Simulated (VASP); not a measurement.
# Sb in VASP: single point with PBE+D3(BJ)

Aim: the single point of Sb with PBE+D3(BJ).

Everything below comes from runs of VASP 6.6.1. Logs are shortened: lines on timing, memory, paths and dates and some standing lists are left out, and cuts for length are marked.

## 1. The cell of the first run

The cell holds a slab with vacuum, 4 atoms: a = 4.069 Å, b = 4.069 Å, c = 20.800 Å, α = 90.00°, β = 90.00°, γ = 120.00°.

## 2. Single point, PBE+D3(BJ) (layers slid over each other)

The input, INCAR:

```
PREC     = Accurate       # precision mode
ENCUT    = 400            # plane-wave cutoff, eV
EDIFF    = 1E-6           # SCF threshold, eV
ISMEAR   = 0              # smearing method
SIGMA    = 0.05           # smearing width, eV
LREAL    = False          # projectors in reciprocal space
LASPH    = True           # aspherical terms in the spheres
NELM     = 120            # most SCF steps
ALGO     = Normal         # electronic algorithm
ISIF     = 2              # what is computed and relaxed
LWAVE    = False          # write WAVECAR
LCHARG   = False          # write CHGCAR
LDIPOL   = True         
IDIPOL   = 3            
DIPOL    = 0.5 0.5 0.388
GGA      = PE             # functional
IVDW     = 12             # dispersion correction
NBANDS   = 38             # bands
GGA_COMPAT= False        
NELMDL   = -8
```

The input, KPOINTS:

```
regular mesh
0
Gamma
  9 9 1
```

The input, POSCAR:

```
Sb
1.0
    4.0686848921      0.0000000000      0.0000000000
   -2.0343424461      3.5235844766      0.0000000000
    0.0000000000      0.0000000000     20.8000277116
Sb
4
Direct
    0.3333333333      0.6666666667      0.2956733491
    0.6666666667      0.3333333333      0.2163458656
    0.8888888889      1.2222222222      0.5600967399
    0.5555555556      1.5555555556      0.4807692564
```

Potentials or basis: VASP PAW PBE potentials, release 64 (Sb_d_GW).

Started as:

```sh
> cat potpaw_PBE.64/Sb_d_GW/POTCAR > POTCAR
> mpirun -np 1 vasp_std > vasp.out
```

OUTCAR:

```text
PREC = Accurate
   ENCUT = 400
   EDIFF = 1E-6
   ISMEAR = 0
   LREAL = False
   LASPH = True
   NELM = 120
   ISIF = 2
   GGA = PE
   IVDW = 12
   NELMDL = -8
 IVDW          = 12

 ion  position               nearest neighbor table
   1  0.333  0.667  0.296-   2 2.87   2 2.87   2 2.87
   2  0.667  0.333  0.216-   1 2.87   1 2.87   1 2.87
   3  0.889  0.222  0.560-   4 2.87   4 2.87   4 2.87
   4  0.556  0.556  0.481-   3 2.87   3 2.87   3 2.87

  LATTYP: Found a hexagonal cell.
 ALAT       =     4.0686848921
 C/A-ratio  =     5.1122237930

  Lattice vectors:

 A1 = (   4.0686848921,   0.0000000000,   0.0000000000)
 A2 = (  -2.0343424461,   3.5235844766,   0.0000000000)
 A3 = (   0.0000000000,   0.0000000000,  20.8000277116)

Analysis of symmetry for initial positions (statically):
=====================================================================
 Subroutine PRICEL returns:
 Original cell was already a primitive cell.

 Routine SETGRP: Setting up the symmetry group for a
 hexagonal supercell.

 Subroutine GETGRP returns: Found  1 space group operations
 (whereof  1 operations were pure point group operations)
 out of a pool of 24 trial point group operations.

The static configuration has the point symmetry C_1 .

Analysis of symmetry for dynamics (positions and initial velocities):
=====================================================================
 Subroutine PRICEL returns:
 Original cell was already a primitive cell.

 Routine SETGRP: Setting up the symmetry group for a
 hexagonal supercell.

 Subroutine GETGRP returns: Found  1 space group operations
 (whereof  1 operations were pure point group operations)
 out of a pool of 24 trial point group operations.

The dynamic configuration has the point symmetry C_1 .

 Subroutine INISYM returns: Found  1 space group operations
 (whereof  1 operations are pure point group operations),
 and found     1 'primitive' translations

----------------------------------------------------------------------------------------

                                     Primitive cell

  volume of cell :     298.1966

  direct lattice vectors                    reciprocal lattice vectors
     4.068684892  0.000000000  0.000000000     0.245779663  0.141900954  0.000000000
    -2.034342446  3.523584477  0.000000000     0.000000000  0.283801909  0.000000000
     0.000000000  0.000000000 20.800027712     0.000000000  0.000000000  0.048076859

  length of vectors
     4.068684892  4.068684892 20.800027712     0.283801909  0.283801909  0.048076859

  position of ions in fractional coordinates (direct lattice)
     0.333333333  0.666666667  0.295673349
     0.666666667  0.333333333  0.216345866
     0.888888889  0.222222222  0.560096740
     0.555555556  0.555555556  0.480769256

  ion indices of the primitive-cell ions
   primitive index   ion index
                 1           1
                 2           2
                 3           3
                 4           4

----------------------------------------------------------------------------------------

 KPOINTS: regular mesh

Automatic generation of k-mesh.
 Grid dimensions read from file:
 generate k-points for:    9    9    1

 Generating k-lattice:

  Cartesian coordinates                     Fractional coordinates (reciprocal lattice)
     0.027308851  0.015766773  0.000000000     0.111111111 -0.000000000  0.000000000
     0.000000000  0.031533545  0.000000000     0.000000000  0.111111111  0.000000000
     0.000000000  0.000000000  0.048076859     0.000000000  0.000000000  1.000000000

  Length of vectors
     0.031533545  0.031533545  0.048076859

  Shift w.r.t. Gamma in fractional coordinates (k-lattice)
     0.000000000  0.000000000  0.000000000

 Subroutine IBZKPT returns following result:
 ===========================================

 Found     41 irreducible k-points:

 Following reciprocal coordinates:
            Coordinates               Weight
  0.000000  0.000000  0.000000      1.000000
  0.111111 -0.000000  0.000000      2.000000
  0.000000  0.111111  0.000000      2.000000
 -0.111111  0.111111  0.000000      2.000000
  0.222222 -0.000000  0.000000      2.000000
  0.000000  0.222222  0.000000      2.000000
[... 16 lines left out ...]
  0.333333  0.111111  0.000000      2.000000
 -0.111111  0.444444  0.000000      2.000000
 [... further k-points ...]
   k-points           NKPTS =     41   k-points in BZ     NKDIM =     41   number of bands    NBANDS=     38
   number of dos      NEDOS =    301   number of ions     NIONS =      4
   total plane-waves  NPLWV = 109760
   dimension x,y,z NGX =    28 NGY =   28 NGZ =  140
   dimension x,y,z NGXF=    56 NGYF=   56 NGZF=  280
   ions per type =               4
   NGX,Y,Z   is equivalent  to a cutoff of  11.44, 11.44, 11.19 a.u.
   NGXF,Y,Z  is equivalent  to a cutoff of  22.88, 22.88, 22.38 a.u.
 SYSTEM =  unknown system
   PREC   = accura    normal or accurate (medium, high low for compatibility)
   ISTART =      0    job   : 0-new  1-cont  2-samecut
   ICHARG =      2    charge: 1-file 2-atom 10-const
   ISPIN  =      1    spin polarized calculation?
   LNONCOLLINEAR =      F non collinear calculations
   LSORBIT =      F    spin-orbit coupling
   LASPH  =      T    aspherical Exc in radial PAW
   ENCUT  =  400.0 eV  29.40 Ry    5.42 a.u.   6.63  6.63 33.92*2*pi/ulx,y,z
   NELM   =    120;   NELMIN=  2; NELMDL= -8     # of ELM steps
   EDIFF  = 0.1E-05   stopping-criterion for ELM
   LREAL  =      F    real-space projection
   EDIFFG = 0.1E-04   stopping-criterion for IOM
   NSW    =      0    number of steps for IOM
   IBRION =     -1    ionic relax: 0-MD 1-quasi-New 2-CG
   NFREE  =      0    steps in history (QN), initial steepest desc. (CG)
   ISIF   =      2    stress and relaxation
   ISYM   =      2    0-nonsym 1-usesym 2-fastsym
   POTIM  = 0.5000    time-step for ionic-motion
   TEBEG  =    0.0;   TEEND  =   0.0 temperature during run
   PSTRESS=    0.0 pullay stress
   NELECT =      60.0000    total number of electrons
   NUPDOWN=      -1.0000    fix difference up-down
   EMIN   =  10.00;   EMAX   =-10.00  energy-range for DOS
   EFERMI =   0.00;   METHOD = LEGACY
   ISMEAR =     0;   SIGMA  =   0.05  broadening in eV -4-tet -1-fermi 0-gaus
   EFERMI_NEDOS =   21; number of points for ismear=-14 and -15
   IALGO  =     38    algorithm
   IMIX   =      4    mixing-type and parameters
     AMIX     =   0.40;   BMIX     =  1.00
     AMIX_MAG =   1.60;   BMIX_MAG =  1.00
  volume/ion in A,a.u.               =      74.55       503.08
  Fermi-wavevector in a.u.,A,eV,Ry     =   0.959307  1.812828 12.521037  0.920270
  Thomas-Fermi vector in A             =   2.088492
   LORBIT       =      0    0 simple, 1 ext, 2 COOP (PROOUT), +10 PAW based schemes
   GGA     = PE    functional components
   LHFCALC =     F    Hartree Fock is set to
   AEXX    =    0.0000 exact exchange contribution
   IVDW    =    12    specifies the selected vdW correction
   LEPSILON=     F    determine dielectric tensor
   LRPA    =     F    only Hartree local field effects (RPA)
 non-spin polarized calculation
 Gauss-broadening in eV      SIGMA  =   0.05
  energy-cutoff  :      400.00
  volume of cell :      298.20
 maximum number of plane-waves:      5503
   NGX = 13   NGY = 13   NGZ = 67

 dipolmoment           0.000000      0.000000     -0.000003 electrons x Angstroem

 number of electron      60.0000007 magnetization

 dipolmoment           0.000000      0.000000      0.000894 electrons x Angstroem

 Free energy of the ion-electron system (eV)
  ---------------------------------------------------
  ext. energy  EPLUGINS =         0.00000000
  ---------------------------------------------------
  free energy    TOTEN  =       -16.28391013 eV

  energy without entropy =      -16.28391013  energy(sigma->0) =      -16.28391013

 E-fermi :  -0.5696     XC(G=0):  -4.9055

 val. band max:       -0.8596216416   @ k =   0.0000   0.0000   0.0000
 cond. band min:       0.0192364011   @ k =   0.0000   0.3333   0.0000
 fundamental gap:      0.8788580427
 Fermi energy:        -0.5695972134

 k-point     1 :       0.0000    0.0000    0.0000
  band No.  band energies     occupation
      1     -29.5476      2.00000
      2     -29.5473      2.00000
      3     -29.5383      2.00000
      4     -29.5376      2.00000
      5     -29.4708      2.00000
      6     -29.4698      2.00000
[... 30 lines left out ...]
     37       3.3028      0.00000
     38       3.6272      0.00000

 k-point     2 :       0.1111   -0.0000    0.0000
  band No.  band energies     occupation
      1     -29.5466      2.00000
      2     -29.5407      2.00000
      3     -29.5369      2.00000
      4     -29.5314      2.00000
      5     -29.4694      2.00000
      6     -29.4663      2.00000
[... 30 lines left out ...]
     37       3.4778      0.00000
     38       3.7894      0.00000

 k-point     3 :       0.0000    0.1111    0.0000
  band No.  band energies     occupation
      1     -29.5464      2.00000
      2     -29.5409      2.00000
      3     -29.5368      2.00000
      4     -29.5315      2.00000
      5     -29.4693      2.00000
      6     -29.4664      2.00000
[... 30 lines left out ...]
     37       3.4779      0.00000
     38       3.7883      0.00000

 k-point     4 :      -0.1111    0.1111    0.0000
  band No.  band energies     occupation
      1     -29.5465      2.00000
      2     -29.5408      2.00000
      3     -29.5373      2.00000
      4     -29.5310      2.00000
      5     -29.4699      2.00000
      6     -29.4657      2.00000
[... 30 lines left out ...]
     37       3.4777      0.00000
     38       3.7903      0.00000
[... 703 lines left out ...]
      4     -29.4956      2.00000
      5     -29.4642      2.00000
      6     -29.4549      2.00000
[... 30 lines left out ...]
     37       4.2219      0.00000
     38       4.4637      0.00000

 k-point    23 :       0.3333    0.1111    0.0000
  band No.  band energies     occupation
      1     -29.5399      2.00000
      2     -29.5302      2.00000
      3     -29.4821      2.00000
      4     -29.4724      2.00000
      5     -29.4553      2.00000
      6     -29.4464      2.00000
[... 30 lines left out ...]
     37       4.3654      0.00000
     38       4.8489      0.00000

 k-point    24 :      -0.1111    0.4444    0.0000
  band No.  band energies     occupation
      1     -29.5398      2.00000
      2     -29.5303      2.00000
      3     -29.4820      2.00000
      4     -29.4725      2.00000
      5     -29.4555      2.00000
      6     -29.4462      2.00000
[... 30 lines left out ...]
     37       4.3407      0.00000
     38       4.8386      0.00000

 [... further k-points ...]

------------------------ aborting loop because EDIFF is reached ----------------------------------------

 vacuum level on the upper side and lower side of the slab       (xc-potential included)        -0.134        -0.138

 Edisp (eV)   -1.16336

 E8    (eV) :    -0.5576

  FORCE on cell =-STRESS in cart. coord.  units (eV):
  Direction    XX          YY          ZZ          XY          YZ          ZX
  --------------------------------------------------------------------------------------
  -------------------------------------------------------------------------------------
  Total      -0.17224    -0.27732    -0.55114    -0.03485    -0.09700     0.27063
  in kB      -0.92541    -1.48999    -2.96122    -0.18726    -0.52116     1.45404
  external pressure =       -1.79 kB  Pullay stress =        0.00 kB

 VOLUME and BASIS-vectors are now :
 -----------------------------------------------------------------------------
  energy-cutoff  :      400.00
  volume of cell :      298.20
      direct lattice vectors                 reciprocal lattice vectors
     4.068684892  0.000000000  0.000000000     0.245779663  0.141900954  0.000000000
    -2.034342446  3.523584477  0.000000000     0.000000000  0.283801909  0.000000000
     0.000000000  0.000000000 20.800027712     0.000000000  0.000000000  0.048076859

 POSITION                                       TOTAL-FORCE (eV/Angst)
 -----------------------------------------------------------------------------------
     -0.00000      2.34906      6.15001        -0.036265      0.014727      0.058674
      2.03434      1.17453      4.50000        -0.017835      0.005105      0.007836
      3.16453      0.78302     11.65003         0.020368     -0.008272     -0.009767
      1.13019      1.95755     10.00001         0.033732     -0.011560     -0.056743
 -----------------------------------------------------------------------------------
    total drift:                               -0.000657     -0.000569     -0.007190

  FREE ENERGIE OF THE ION-ELECTRON SYSTEM (eV)
  ---------------------------------------------------
  free  energy   TOTEN  =       -17.4472690179 eV

  energy  without entropy=      -17.4472690179  energy(sigma->0) =      -17.44726902

 vacuum level on the upper side and lower side of the slab         3.715         3.712
```

Wall time 8.5 min (1 thread of Intel Xeon Platinum 8488C (Sapphire Rapids), shared host); peak memory 0.47 GiB.

What came out:

| Property | Result |
| --- | --- |
| Free energy | -17.4473 eV |
| Largest force | 0.071 eV/Å |
| Band gap on the k mesh | 0.88 eV (least direct gap 1.45 eV) |
| Dispersion energy per atom | -0.291 eV |

Forces on the atoms (eV/Å):
```
Sb  -0.036  0.015  0.059
Sb  -0.018  0.005  0.008
Sb   0.020 -0.008 -0.010
Sb   0.034 -0.012 -0.057
```

Caveat: the cell differs from its parent crystal (layers slid over each other); spin-orbit coupling is left out, which moves the levels of the heavy elements.
